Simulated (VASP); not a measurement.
Runs of VASP 6.6.1 on Nb. The structure is that of space group P6/mmm (No. 191), or close to it. The cells are those of the table. This isn't the form of Nb at room conditions, which is bcc.

```csv
cell,k mesh,gap on the mesh (eV),pressure (GPa)
"a = 5.031, b = 5.031, c = 2.769 Å, angles 90.0, 90.0, 120.0°, 3 atoms",9 × 9 × 13,none,-10.7
"a = 4.904, b = 4.904, c = 2.699 Å, angles 90.0, 90.0, 120.0°, 3 atoms",9 × 9 × 13,none,-0.3
"a = 4.968, b = 4.968, c = 2.735 Å, angles 90.0, 90.0, 120.0°, 3 atoms",9 × 9 × 13,none,(b)
"a = 5.092, b = 5.092, c = 2.803 Å, angles 90.0, 90.0, 120.0°, 3 atoms",9 × 9 × 13,none,(a)
"a = 4.699, b = 4.699, c = 2.586 Å, angles 90.0, 90.0, 120.0°, 3 atoms",9 × 9 × 13,none,25.4
"a = 4.837, b = 4.837, c = 2.663 Å, angles 90.0, 90.0, 120.0°, 3 atoms",9 × 9 × 13,none,6.7
"a = 4.769, b = 4.769, c = 2.625 Å, angles 90.0, 90.0, 120.0°, 3 atoms",9 × 9 × 13,none,15.1
"a = 4.904, b = 4.904, c = 2.699 Å, angles 90.0, 90.0, 120.0°, 3 atoms",8 × 8 × 11,none,-0.3
```

Alike in all rows: task single point; level revPBE; potentials or basis VASP PAW PBE potentials, release 64 (Nb_sv); no spin polarisation; cutoff (eV) 520; smearing fermi-dirac 0.1 eV.

**Question.** Estimate the missing entries.

**Answer.** (a) -14.6; (b) -6.0.

Caveats: the PAW data sets were made with another functional, which shifts forces and pressure a little; the cell stands under tension (at least some runs); the cell stands under pressure (at least some runs).

A k mesh can miss the band edges, and the runs leave out spin-orbit coupling on Nb.

A gap of «none» marks levels without a gap at the run's occupations.

Run times: 8 timed runs behind this (revPBE single point; inputs of 3 atoms) took 31 to 77 s of wall time each (median 44 s), on one MPI rank of Intel Xeon 6975P-C (Granite Rapids). Launch command: `mpirun -np 1 vasp_std > vasp.out`. The hosts were shared with other jobs.
